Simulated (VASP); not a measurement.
# Mo60S119 (a cell with a defect) in VASP: notebook

Runs on Mo60S119 (a cell with a defect). Level: PBE. Tasks: single point.

Everything below comes from runs of VASP 6.6.1. Logs are shortened: lines on timing, memory, paths and dates and some standing lists are left out, and cuts for length are marked.

## (1) The cell of the first run

The cell holds a defect, 179 atoms: a = 15.612 Å, b = 16.224 Å, c = 12.083 Å, α = 90.00°, β = 90.00°, γ = 90.00°.

## (2) Single point, PBE

Contents of INCAR:

```
SYSTEM = Mo60S119
ALGO = Normal ; EDIFF = 1E-6
ENCUT = 400 ; GGA = PE
GGA_COMPAT = .FALSE. ; ISIF = 2
ISMEAR = -1 ; LASPH = .TRUE.
LCHARG = .FALSE. ; LREAL = Auto
LUSENCCL = .FALSE. ; LWAVE = .FALSE.
NBANDS = 872 ; NELECT = 1552.0
NELM = 120 ; PREC = Accurate
SIGMA = 0.01
```

Contents of KPOINTS:

```
k-points
0
G
  1 1 1
  0 0 0
```

Contents of POSCAR:

```
Mo60S119
1.0
   15.6116446600      0.0000001400      0.0000000000
   -0.0000001500     16.2240970400      0.0000000000
    0.0000000000      0.0000000000     12.0827026900
Mo S
60 119
Direct
    0.0017749593      0.2226431456      0.2502861386
    0.1013743935      0.0566711962      0.2517363108
   -0.0000397769      0.1114987784      0.7496305448
    0.0997255623      0.2782928982      0.7500060402
   -0.0004984687      0.5554614829      0.2497831882
    0.1009151882      0.3887301691      0.2473549235
[... 171 lines left out ...]
    0.7993580041      0.7770154393      0.1212903303
    0.9004622157      0.9439692598      0.1211640340
```

Potentials or basis: VASP PAW PBE potentials, release 64 (Mo_sv, S).

Started as:

```bash
cat potpaw_PBE.64/Mo_sv/POTCAR potpaw_PBE.64/S/POTCAR > POTCAR
mpirun -np 1 vasp_gam > vasp.out
```

OUTCAR:

```text
SYSTEM = Mo60S119
   EDIFF = 1E-6
   ENCUT = 400
   GGA = PE
   ISIF = 2
   ISMEAR = -1
   LASPH = .TRUE.
   LREAL = Auto
   NELECT = 1552.0
   NELM = 120
   PREC = Accurate

 ion  position               nearest neighbor table
   1  0.002  0.223  0.250-  63 2.39 159 2.39  67 2.39 163 2.39  68 2.40  64 2.41   6 3.11   2 3.11
                            13 3.13  54 3.13  49 3.13  50 3.14
   2  0.101  0.057  0.252-  63 2.39  67 2.39  80 2.39  84 2.40  91 2.40  87 2.41  14 3.10   1 3.11
                            21 3.13  50 3.13  13 3.14   9 3.14
   3  1.000  0.111  0.750- 157 2.39  65 2.39  62 2.39  66 2.39  61 2.39 161 2.39  15 3.12  12 3.12
                             4 3.12  52 3.12  60 3.13  51 3.13
   4  0.100  0.278  0.750-  61 2.39  65 2.39  70 2.39  89 2.39  85 2.39  74 2.39  19 3.12  16 3.12
                            52 3.12   3 3.12   7 3.12  15 3.13
   5  1.000  0.555  0.250-  75 2.39  71 2.39 171 2.39  76 2.39  72 2.39 167 2.40  58 3.12  54 3.13
                            10 3.13  53 3.13   6 3.13  17 3.14
   6  0.101  0.389  0.247-  64 2.38  95 2.38  75 2.39  68 2.40  99 2.40  71 2.40  13 3.10   1 3.11
                            17 3.11  18 3.13   5 3.13  54 3.14
   7  0.999  0.445  0.750-  69 2.39 165 2.39  74 2.39 169 2.39  70 2.39  73 2.39  19 3.11  55 3.12
                            52 3.12  56 3.12   4 3.12   8 3.12
   8  0.099  0.612  0.750-  78 2.39  97 2.39  93 2.39  69 2.39  73 2.39  82 2.39  19 3.11  11 3.12
                            56 3.12  23 3.12  20 3.12   7 3.12
   9  0.000  0.889  0.252- 175 2.39 179 2.39  83 2.39  84 2.39  79 2.39  80 2.40  50 3.12  10 3.12
                            21 3.12  57 3.13  58 3.14   2 3.14
  10  0.100  0.722  0.251-  76 2.39 103 2.39  79 2.39  83 2.39  72 2.39 107 2.39  22 3.12   9 3.12
                             5 3.13  58 3.13  21 3.13  17 3.14
  11  1.000  0.778  0.750-  82 2.39  77 2.39 173 2.39  78 2.39  81 2.39 177 2.39   8 3.12  60 3.12
                            23 3.12  59 3.12  12 3.12  56 3.12
  12  0.100  0.945  0.750- 101 2.39  77 2.39 105 2.39  66 2.39  81 2.39  62 2.39  24 3.12   3 3.12
                            15 3.12  23 3.12  60 3.12  11 3.12
  13  0.202  0.224  0.245-  91 2.37  68 2.37  64 2.38  87 2.39  92 2.39  18 3.08  14 3.10   6 3.10
                             1 3.13  25 3.13   2 3.14
  14  0.300  0.058  0.252-  87 2.37 111 2.39 115 2.39  91 2.40 108 2.40 104 2.40  13 3.10   2 3.10
                            26 3.11  21 3.15  33 3.15  25 3.20
  15  0.200  0.111  0.750-  62 2.39  66 2.39  86 2.39  90 2.39  89 2.39  85 2.39  27 3.12  16 3.12
                             3 3.12  12 3.12  24 3.12   4 3.13
  16  0.300  0.278  0.750-  94 2.39  89 2.39  85 2.39  98 2.39 113 2.39 109 2.39  31 3.12   4 3.12
                            15 3.12  28 3.12  27 3.13  19 3.13
  17  0.200  0.555  0.248-  96 2.38  95 2.38  76 2.39 100 2.40  99 2.40  72 2.40  29 3.10   6 3.11
                            22 3.12  18 3.13  10 3.14   5 3.14
  18  0.301  0.388  0.242-  88 2.25 122 2.34  92 2.34  95 2.40  99 2.43  30 3.03  25 3.03  29 3.08
                            13 3.08  17 3.13   6 3.13
  19  0.199  0.445  0.751-  94 2.38  74 2.39  97 2.39  98 2.39  93 2.39  70 2.39   7 3.11   8 3.11
                             4 3.12  20 3.12  31 3.13  16 3.13
  20  0.299  0.611  0.750- 102 2.39  93 2.39 106 2.39 120 2.39  97 2.39 117 2.39  19 3.12  31 3.12
                             8 3.12  35 3.12  23 3.12  32 3.13
  21  0.200  0.889  0.252-  80 2.39  84 2.39 108 2.39 104 2.39 107 2.39 103 2.40  33 3.11   9 3.12
                             2 3.13  10 3.13  22 3.14  14 3.15
[... 73 lines left out ...]
                            53 3.13  10 3.13  46 3.13   9 3.14
  59  0.800  0.778  0.750- 173 2.39 172 2.39 177 2.39 176 2.39 149 2.39 153 2.39  56 3.12  48 3.12
                            44 3.12  47 3.12  11 3.12  60 3.13
  60  0.900  0.945  0.750-  77 2.39 161 2.39 172 2.39 157 2.39  81 2.39 176 2.39  11 3.12  51 3.12
                            12 3.12  48 3.12  59 3.13   3 3.13
  61  0.000  0.223  0.620-   4 2.39   3 2.39  52 2.39
  62  0.100  0.056  0.620-  15 2.39   3 2.39  12 2.39
  63  0.001  0.112  0.381-   2 2.39   1 2.39  50 2.39
  64  0.105  0.279  0.378-  13 2.38   6 2.38   1 2.41
  65  1.000  0.223  0.880-   4 2.39   3 2.39  52 2.39
  66  0.100  0.056  0.880-  15 2.39   3 2.39  12 2.39
[... 19 lines left out ...]
  86  0.300  0.056  0.619-  27 2.39  15 2.39  24 2.39
  87  0.202  0.117  0.380-  14 2.37  13 2.39   2 2.41
  88  0.371  0.349  0.396-  18 2.25 112 2.50  25 2.67  30 2.67
  89  0.200  0.222  0.880-  16 2.39  15 2.39   4 2.39
  90  0.300  0.056  0.880-  27 2.39  24 2.39  15 2.39
  91  0.200  0.112  0.119-  13 2.37  14 2.40   2 2.40
  92  0.302  0.279  0.115-  18 2.34  13 2.39  25 2.40
  93  0.199  0.556  0.620-  20 2.39   8 2.39  19 2.39
  94  0.298  0.390  0.622-  19 2.38  31 2.39  16 2.39
[... 15 lines left out ...]
 110  0.500  0.056  0.620-  27 2.39  39 2.39  36 2.39
 111  0.399  0.117  0.380-  14 2.39  25 2.40  26 2.42
 112  0.510  0.272  0.381-  37 2.34  25 2.41  30 2.41  88 2.50
 113  0.400  0.222  0.880-  28 2.39  27 2.39  16 2.39
 114  0.500  0.056  0.880-  27 2.39  36 2.39  39 2.39
 115  0.400  0.114  0.122-  14 2.39  26 2.39  25 2.42
 116  0.502  0.277  0.118-  25 2.36  30 2.36  37 2.40
 117  0.399  0.555  0.620-  31 2.39  20 2.39  32 2.39
 118  0.499  0.389  0.620-  28 2.39  43 2.39  31 2.39
[... 59 lines left out ...]
 178  0.799  0.777  0.121-  58 2.39  57 2.39  46 2.40
 179  0.900  0.944  0.121-   9 2.39  50 2.39  57 2.40

  LATTYP: Found a simple orthorhombic cell.
 ALAT       =    12.0827026900
 B/A-ratio  =     1.2920656132
 C/A-ratio  =     1.3427539729

  Lattice vectors:

 A1 = (   0.0000000000,   0.0000000000,  12.0827026900)
 A2 = (  15.6116446600,   0.0000001400,   0.0000000000)
 A3 = (  -0.0000001500,  16.2240970400,   0.0000000000)

Analysis of symmetry for initial positions (statically):
=====================================================================
 Subroutine PRICEL returns:
 Original cell was already a primitive cell.

 Routine SETGRP: Setting up the symmetry group for a
 simple orthorhombic supercell.

 Subroutine GETGRP returns: Found  1 space group operations
 (whereof  1 operations were pure point group operations)
 out of a pool of  8 trial point group operations.

The static configuration has the point symmetry C_1 .

Analysis of symmetry for dynamics (positions and initial velocities):
=====================================================================
 Subroutine PRICEL returns:
 Original cell was already a primitive cell.

 Routine SETGRP: Setting up the symmetry group for a
 simple orthorhombic supercell.

 Subroutine GETGRP returns: Found  1 space group operations
 (whereof  1 operations were pure point group operations)
 out of a pool of  8 trial point group operations.

The dynamic configuration has the point symmetry C_1 .

 Subroutine INISYM returns: Found  1 space group operations
 (whereof  1 operations are pure point group operations),
 and found     1 'primitive' translations

----------------------------------------------------------------------------------------

                                     Primitive cell

  volume of cell :    3060.3654

  direct lattice vectors                    reciprocal lattice vectors
    15.611644660  0.000000140  0.000000000     0.064054750  0.000000001 -0.000000000
    -0.000000150 16.224097040  0.000000000    -0.000000001  0.061636712  0.000000000
     0.000000000  0.000000000 12.082702690     0.000000000 -0.000000000  0.082762940

  length of vectors
    15.611644660 16.224097040 12.082702690     0.064054750  0.061636712  0.082762940

  position of ions in fractional coordinates (direct lattice)
     0.001774959  0.222643146  0.250286139
     0.101374394  0.056671196  0.251736311
     0.999960223  0.111498778  0.749630545
     0.099725562  0.278292898  0.750006040
     0.999501531  0.555461483  0.249783188
     0.100915188  0.388730169  0.247354923
[... 103 lines left out ...]
     0.499714167  0.055611226  0.619718137
     0.398679009  0.116773275  0.380343713
   k-points           NKPTS =      1   k-points in BZ     NKDIM =      1   number of bands    NBANDS=    872
   number of dos      NEDOS =    301   number of ions     NIONS =    179
   total plane-waves  NPLWV = 933120
   dimension x,y,z NGX =   108 NGY =  108 NGZ =   80
   dimension x,y,z NGXF=   216 NGYF=  216 NGZF=  160
   ions per type =              60 119
   NGX,Y,Z   is equivalent  to a cutoff of  11.50, 11.07, 11.01 a.u.
   NGXF,Y,Z  is equivalent  to a cutoff of  23.00, 22.13, 22.01 a.u.
 SYSTEM =  Mo60S119
   PREC   = accura    normal or accurate (medium, high low for compatibility)
   ISTART =      0    job   : 0-new  1-cont  2-samecut
   ICHARG =      2    charge: 1-file 2-atom 10-const
   ISPIN  =      1    spin polarized calculation?
   LNONCOLLINEAR =      F non collinear calculations
   LSORBIT =      F    spin-orbit coupling
   LASPH  =      T    aspherical Exc in radial PAW
   ENCUT  =  400.0 eV  29.40 Ry    5.42 a.u.  25.46 26.46 19.70*2*pi/ulx,y,z
   NELM   =    120;   NELMIN=  2; NELMDL= -5     # of ELM steps
   EDIFF  = 0.1E-05   stopping-criterion for ELM
   LREAL  =      T    real-space projection
   EDIFFG = 0.1E-04   stopping-criterion for IOM
   NSW    =      0    number of steps for IOM
   IBRION =     -1    ionic relax: 0-MD 1-quasi-New 2-CG
   NFREE  =      0    steps in history (QN), initial steepest desc. (CG)
   ISIF   =      2    stress and relaxation
   ISYM   =      2    0-nonsym 1-usesym 2-fastsym
   POTIM  = 0.5000    time-step for ionic-motion
   TEBEG  =    0.0;   TEEND  =   0.0 temperature during run
   PSTRESS=    0.0 pullay stress
   NELECT =    1552.0000    total number of electrons
   NUPDOWN=      -1.0000    fix difference up-down
   EMIN   =  10.00;   EMAX   =-10.00  energy-range for DOS
   EFERMI =   0.00;   METHOD = LEGACY
   ISMEAR =    -1;   SIGMA  =   0.01  broadening in eV -4-tet -1-fermi 0-gaus
   EFERMI_NEDOS =   21; number of points for ismear=-14 and -15
   IALGO  =     38    algorithm
   IMIX   =      4    mixing-type and parameters
     AMIX     =   0.40;   BMIX     =  1.00
     AMIX_MAG =   1.60;   BMIX_MAG =  1.00
  volume/ion in A,a.u.               =      17.10       115.38
  Fermi-wavevector in a.u.,A,eV,Ry     =   1.305512  2.467061 23.189259  1.704362
  Thomas-Fermi vector in A             =   2.436376
   LORBIT       =      0    0 simple, 1 ext, 2 COOP (PROOUT), +10 PAW based schemes
   GGA     = PE    functional components
   LHFCALC =     F    Hartree Fock is set to
   AEXX    =    0.0000 exact exchange contribution
   IVDW    =     0    specifies the selected vdW correction
   LEPSILON=     F    determine dielectric tensor
   LRPA    =     F    only Hartree local field effects (RPA)
 non-spin polarized calculation
  energy-cutoff  :      400.00
  volume of cell :     3060.37
 maximum number of plane-waves:     27791
 NGX is ok and might be reduce to   108

 number of electron    1552.0000342 magnetization

 Free energy of the ion-electron system (eV)
  ---------------------------------------------------
  ext. energy  EPLUGINS =         0.00000000
  ---------------------------------------------------
  free energy    TOTEN  =     -1310.54587459 eV

  energy without entropy =    -1310.54522026  energy(sigma->0) =    -1310.54554743

 E-fermi :   8.0229     XC(G=0): -11.0705

 val. band max:        7.9622450513   @ k =   0.0000   0.0000   0.0000
 cond. band min:       8.0835690465   @ k =   0.0000   0.0000   0.0000
 fundamental gap:      0.1213239952
 Fermi energy:         8.0229070488

 k-point     1 :       0.0000    0.0000    0.0000
  band No.  band energies     occupation
      1     -53.5358      2.00000
      2     -53.4706      2.00000
      3     -53.4630      2.00000
      4     -53.4430      2.00000
      5     -53.4251      2.00000
      6     -53.4198      2.00000
[... 780 lines left out ...]
    787       9.1520      0.00000
    788       9.1732      0.00000
 [bands above 788 left out]

------------------------ aborting loop because EDIFF is reached ----------------------------------------

  FORCE on cell =-STRESS in cart. coord.  units (eV):
  Direction    XX          YY          ZZ          XY          YZ          ZX
  --------------------------------------------------------------------------------------
  -------------------------------------------------------------------------------------
  Total       97.5578591     94.4852717     59.4367817     -3.3962852      0.4058271     -0.7127881
  in kB       51.0739635     49.4653876     31.1166322     -1.7780397      0.2124606     -0.3731623
  external PRESSURE =      43.8853278 kB  Pullay stress =       0.0000000 kB

 VOLUME and BASIS-vectors are now :
 -----------------------------------------------------------------------------
  energy-cutoff  :      400.00
  volume of cell :     3060.37
      direct lattice vectors                 reciprocal lattice vectors
    15.611644660  0.000000140  0.000000000     0.064054750  0.000000001 -0.000000000
    -0.000000150 16.224097040  0.000000000    -0.000000001  0.061636712  0.000000000
     0.000000000  0.000000000 12.082702690     0.000000000 -0.000000000  0.082762940

 POSITION                                       TOTAL-FORCE (eV/Angst)
 -----------------------------------------------------------------------------------
      0.02771      3.61218      3.02413        -0.000603     -0.002445      0.001837
      1.58262      0.91944      3.04165        -0.003180     -0.001319      0.001103
     15.61102      1.80897      9.05756         0.000114      0.000103      0.000058
      1.55688      4.51505      9.06210         0.000966     -0.000857     -0.000867
     15.60386      9.01186      3.01806         0.001354     -0.001391      0.001177
      1.57545      6.30680      2.98872        -0.002991      0.003427     -0.003387
[... 171 lines left out ...]
     12.47929     12.60637      1.46552         0.000898      0.000278      0.012777
     14.05770     15.31505      1.46399         0.000602     -0.000296      0.012305
 -----------------------------------------------------------------------------------
    total drift:                                0.006896     -0.001220      0.000737

  FREE ENERGIE OF THE ION-ELECTRON SYSTEM (eV)
  ---------------------------------------------------
  free  energy   TOTEN  =     -1310.5458745888 eV

  energy  without entropy=    -1310.5452202635  energy(sigma->0) =    -1310.54554743
```

Run time: 7.3 min. Hardware: 1 × NVIDIA H100 80GB with 1 thread of AMD EPYC 7R13 (Zen 3), shared host; peak memory 2.4 GiB.

What came out:

```
Free energy   : -1310.5459 eV
Largest force : 0.051 eV/Å
```

Caveat: the k points lie up to 0.52 Å⁻¹ apart; the cell carries a net charge on a neutralising background, which shifts energy and pressure; the cell is charged against a uniform background, so pressure and absolute levels hang on convention.

## (3) Single point, PBE

Contents of INCAR:

```
SYSTEM = Mo60S119
PREC = Accurate
ENCUT = 400
EDIFF = 1E-6
ISMEAR = -1
SIGMA = 0.01
LREAL = Auto
LASPH = .True.
NELM = 120
ALGO = Normal
ISIF = 2
LWAVE = .False.
LCHARG = .True.
GGA = PE
LELF = .True.
LVHAR = .True.
NELECT = 1552.0
NBANDS = 872
GGA_COMPAT = .False.
LUSENCCL = .False.
```

Contents of KPOINTS:

```
Automatic mesh
0
Gamma
  1 1 1
  0 0 0
```

Contents of POSCAR:

```
Mo60S119
1.0
   15.6116446600      0.0000001400      0.0000000000
   -0.0000001500     16.2240970400      0.0000000000
    0.0000000000      0.0000000000     12.0827026900
Mo S
60 119
Direct
    0.0017636856      0.2225635726      0.2500253526
    0.1013374339      0.0565829940      0.2513157923
   -0.0000158205      0.1115851930      0.7496617464
    0.0997475971      0.2783288940      0.7499544789
   -0.0003296845      0.5554485392      0.2498037962
    0.1006421228      0.3884887381      0.2467126831
[... 171 lines left out ...]
    0.7993908642      0.7770777540      0.1213308841
    0.9005066057      0.9440344098      0.1212068225
```

Potentials or basis: VASP PAW PBE potentials, release 64 (Mo_sv, S).

Started as:

```bash
cat potpaw_PBE.64/Mo_sv/POTCAR potpaw_PBE.64/S/POTCAR > POTCAR
mpirun -np 1 vasp_gam > vasp.out
```

OUTCAR:

```text
SYSTEM = Mo60S119
   PREC = Accurate
   ENCUT = 400
   EDIFF = 1E-6
   ISMEAR = -1
   LREAL = Auto
   LASPH = .True.
   NELM = 120
   ISIF = 2
   GGA = PE
   NELECT = 1552.0

 ion  position               nearest neighbor table
   1  0.002  0.223  0.250-  67 2.39  63 2.39 159 2.39 163 2.39  68 2.40  64 2.42   6 3.10   2 3.11
                            49 3.13  54 3.13  50 3.13  13 3.14
   2  0.101  0.057  0.251-  63 2.39  67 2.39  84 2.39  80 2.39  91 2.40  87 2.42  14 3.11   1 3.11
                            21 3.13  50 3.13   9 3.14  13 3.15
   3  1.000  0.112  0.750- 157 2.39  65 2.39  66 2.39  62 2.39  61 2.39 161 2.39  15 3.12   4 3.12
[... 1276 lines left out ...]
  in kB       51.7553052     50.0328073     29.8002917     -1.5474379      1.9839294      0.1114513
  external PRESSURE =      43.8628014 kB  Pullay stress =       0.0000000 kB

 VOLUME and BASIS-vectors are now :
 -----------------------------------------------------------------------------
  energy-cutoff  :      400.00
  volume of cell :     3060.37
      direct lattice vectors                 reciprocal lattice vectors
    15.611644660  0.000000140  0.000000000     0.064054750  0.000000001 -0.000000000
    -0.000000150 16.224097040  0.000000000    -0.000000001  0.061636712  0.000000000
     0.000000000  0.000000000 12.082702690     0.000000000 -0.000000000  0.082762940

 POSITION                                       TOTAL-FORCE (eV/Angst)
 -----------------------------------------------------------------------------------
      0.02753      3.61089      3.02098        -0.004863     -0.013347     -0.009232
      1.58204      0.91801      3.03657        -0.009512     -0.013549     -0.017983
     15.61140      1.81037      9.05794        -0.003803     -0.002138      0.001444
      1.55722      4.51563      9.06148        -0.002337     -0.005974     -0.002863
     15.60650      9.01165      3.01831         0.003443     -0.009461      0.001982
      1.57119      6.30288      2.98096        -0.022184     -0.017871     -0.028376
[... 171 lines left out ...]
     12.47981     12.60739      1.46600        -0.000640     -0.002959      0.015330
     14.05839     15.31611      1.46451        -0.000157     -0.003337      0.015159
 -----------------------------------------------------------------------------------
    total drift:                                0.006693     -0.004478      0.003868

  FREE ENERGIE OF THE ION-ELECTRON SYSTEM (eV)
  ---------------------------------------------------
  free  energy   TOTEN  =     -1311.0868253217 eV

  energy  without entropy=    -1311.0868248574  energy(sigma->0) =    -1311.08682509
```

It took 7.4 min on 1 × NVIDIA H100 80GB with 1 thread of AMD EPYC 7R13 (Zen 3), shared host; peak memory 2.5 GiB.

What came out:

```
Free energy   : -1311.0868 eV
Largest force : 1.746 eV/Å
```

Caveat: the k points lie up to 0.52 Å⁻¹ apart; the cell carries a net charge on a neutralising background, which shifts energy and pressure; the cell is charged against a uniform background, so pressure and absolute levels hang on convention.
